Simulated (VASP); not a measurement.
A run of VASP 6.6.1:

The input INCAR:

```
PREC = Accurate
ENCUT = 520
EDIFF = 1E-7
ISMEAR = -1
SIGMA = 0.112
LREAL = Auto
LASPH = T
NELM = 60
ALGO = Normal
ISIF = 2
LWAVE = F
LCHARG = T
GGA = PE
IVDW = 12
LELF = T
LVHAR = T
ISYM = 0
NBANDS = 74
```

KPOINTS

```
Automatic mesh
0
Gamma
  1 1 1
  0.25 0.25 0.25
```

The input POSCAR:

```
NaLi3S2
1.0
    7.4298500000      0.0771240000      0.0832730000
    0.0771240000      7.6507920000      0.0452550000
    0.0832730000      0.0452550000      7.3555290000
Li S Na
12 8 4
Direct
    0.8638680934     -0.4061223954      0.2446582946
    0.1608058174      0.8344015280      0.5569213820
    0.4308058287      0.0489839477      0.0447140835
    0.6155986241      0.7993327664      0.4215630788
    0.9597361901      0.3139674171      0.8483019091
    0.2889297889      0.3144272715      0.6042188867
    0.4058918623      0.5696131842      0.6879240531
    0.3143912648      0.5719683544      0.3408016294
    0.4757808429      1.1235181623      0.4542947880
   -0.0199824212      0.3384966571      0.4257343462
    0.7499599182      0.2833934844      0.6540158588
    0.0475402327     -0.0066954806      0.2285324667
    0.0881829824      0.5654384938      0.5883034136
    0.3123394268      0.8548527381      0.2478984446
    0.4792285749      0.8788037824      0.7102867698
    0.9958225248      0.1261569265      0.6138278619
    1.0924310094      0.3296510757      0.1433772653
    0.5221866548      0.3090722773      0.8421648375
    0.7380519414      0.9215965746      0.2028456890
    0.5665304796      0.4179889822      0.3560521909
    0.8071445997      0.9037737083      0.8177686973
    0.1823615682      0.6694314069      0.9427266328
    0.5613230629      0.6597877390      1.0326320854
    0.7669664643      0.2417517741      0.1428116081
```

Potentials or basis: VASP PAW PBE potentials, release 64 (Li_sv, S, Na_pv).

The run is started by

```sh
$ cat potpaw_PBE.64/Li_sv/POTCAR potpaw_PBE.64/S/POTCAR potpaw_PBE.64/Na_pv/POTCAR > POTCAR
$ mpirun -np 1 vasp_std > vasp.out
```

Hardware: 1 thread of Intel(R) Xeon(R) 6975P-C (Granite Rapids), on a shared host.

Q: Estimate the wall time of this run.

A: Run time: 55 s on 1 thread of Intel(R) Xeon(R) 6975P-C (Granite Rapids), with other jobs on the host, peak memory 0.41 GiB. Counts: scf iterations 20, k points 1.
